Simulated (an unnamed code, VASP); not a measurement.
## BiP2: VASP beside the unnamed code

The input INCAR:

```
ALGO = Normal ; EDIFF = 1E-7
EDIFFG = -0.04 ; ENCUT = 600
GGA = PE ; IBRION = 2
ISIF = 3 ; ISMEAR = 0
LASPH = True ; LCHARG = False
LREAL = False ; LWAVE = False
NELM = 100 ; NSW = 90
PREC = Accurate ; SIGMA = 0.1
```

The input KPOINTS:

```
k-points
0
Gamma
  4 4 6
```

Contents of POSCAR:

```
BiP2
1.0
    6.9033098400      0.0000000000      0.0000000000
    0.0000000000      6.9033098400      0.0000000000
    0.0000000000      0.0000000000      2.5313366800
Bi P
2 4
Direct
    0.0000000000      0.0000000000      0.0000000000
    0.5000000000      0.5000000000      0.0000000000
    0.1767953900      0.3232046100      0.0000000000
    0.3232046100      0.8232046100      0.0000000000
    0.8232046100      0.6767953900      0.0000000000
    0.6767953900      0.1767953900      0.0000000000
```

Input for the unnamed code:

```yaml
crystal:
  lattice:
    - [6.90330984, 0.0, 0.0]
    - [0.0, 6.90330984, 0.0]
    - [0.0, 0.0, 2.53133668]
  atoms:
    - { symbol: Bi, position: [0.0, 0.0, 0.0] }
    - { symbol: Bi, position: [0.5, 0.5, 0.0] }
    - { symbol: P, position: [0.17679539, 0.32320461, 0.0] }
    - { symbol: P, position: [0.32320461, 0.82320461, 0.0] }
    - { symbol: P, position: [0.82320461, 0.67679539, 0.0] }
    - { symbol: P, position: [0.67679539, 0.17679539, 0.0] }
basis:
  ecutwfc: 420
kpoints:
  mp_grid: { grid: [4, 4, 6] }
hamiltonian:
  xc: pbe
scf:
  occupations: { method: gaussian, width: 0.1 }
  lower_state_search: "off"
output:
  forces: true
  stress: true
  eigenvalues: true
relax:
  adjacent_minimum: "off"
  f_tol: 0.04
  max_steps: 70
  cell: { stress_tol: 0.4 }
```

Alike in both runs: task relaxation of cell and atoms; functional PBE; k mesh 4 × 4 × 6; occupations gaussian, width 0.1 eV; no spin polarisation.

|  | VASP | unnamed code |
| --- | --- | --- |
| version | VASP 6.6.1 | unnamed code |
| potentials or method | VASP PAW PBE potentials, release 64 (Bi_d, P), cutoff 600 eV | scalar-relativistic, plane waves, PAW |
| valence electrons in the cell | 50 | 50 |

VASP gave:

| Item | Value |
| --- | --- |
| gap on the k mesh at the Fermi level, each at its own relaxed structure (eV) | none |
| relaxed volume (Å³/atom) | 25.55 |
| relaxed cell length with the largest relative difference (Å) | 3.089 |

Task: What did the unnamed code give for the same quantities?

Result: gap on the k mesh at the Fermi level, each at its own relaxed structure (eV): none; relaxed volume (Å³/atom): 25.58; relaxed cell length with the largest relative difference (Å): 3.091.

A gap of «none» marks a metal or a gap that the smearing closes.

The k mesh is coarse, so the values compare programs but aren't converged. Neither program's run includes spin-orbit coupling. Noted on VASP's run: the volume moved by over 15 %.

Time and hardware:

- unnamed code: 103 s of wall time on 1 thread of an Arm Neoverse V1, started by `dft run input.yaml --threads 1 --pin off --max-ram 2560MiB --backend cpu --events-out ev --progress --plain --runs-dir out`.

Each time is that of a single run on a shared host, so it is rough. The unnamed code's time covers its whole relaxation, of 15 steps. The unnamed code was a development build.
